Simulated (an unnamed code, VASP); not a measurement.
Mo3H: VASP beside the unnamed code

```
H Mo
1.0
     2.09465    1.20934    4.82650
    -2.09465    1.20934    4.82650
     0.00000   -2.41869    4.82650
H Mo
1 3
Direct
  0.50000 0.50000 0.50000
  0.50000 0.50000 0.00000
  0.00000 0.50000 0.50000
  0.50000 0.00000 0.50000
```

Alike in both runs: task relaxation of cell and atoms; functional PBE; k mesh 6 × 6 × 6; occupations gaussian, width 0.2 eV; no spin polarisation.

|  | VASP | unnamed code |
| --- | --- | --- |
| version | VASP 6.6.1 | unnamed code |
| potentials or method | VASP PAW PBE potentials, release 64 (H, Mo_sv), cutoff 600 eV | scalar-relativistic, plane waves, PAW |
| valence electrons in the cell | 43 | 43 |

|  | VASP | unnamed code | unnamed code less VASP |
| --- | --- | --- | --- |
| gap on the k mesh at the Fermi level, each at its own relaxed structure (eV) | none | none | - |
| relaxed volume (Å³/atom) | 14.69 | 14.69 | -0.001 |
| relaxed length of the cell vector where the two differ most in proportion (Å) | 3.888 | 3.888 | -0.0003 |

A gap of «none» marks a metal or a gap that the smearing closes.

Noted on VASP's run: the volume moved by over 15 %.

Time and hardware:

- unnamed code: 51 s of wall time on 1 thread of an Arm Neoverse V2, started by `dft run input.yaml --threads 1 --pin off --max-ram 2560MiB --backend cpu --events-out ev --progress --plain --runs-dir out`.

Each time is that of a single run on a shared host, so it is rough. The unnamed code's time covers its whole relaxation, of 17 steps. The unnamed code was a development build.
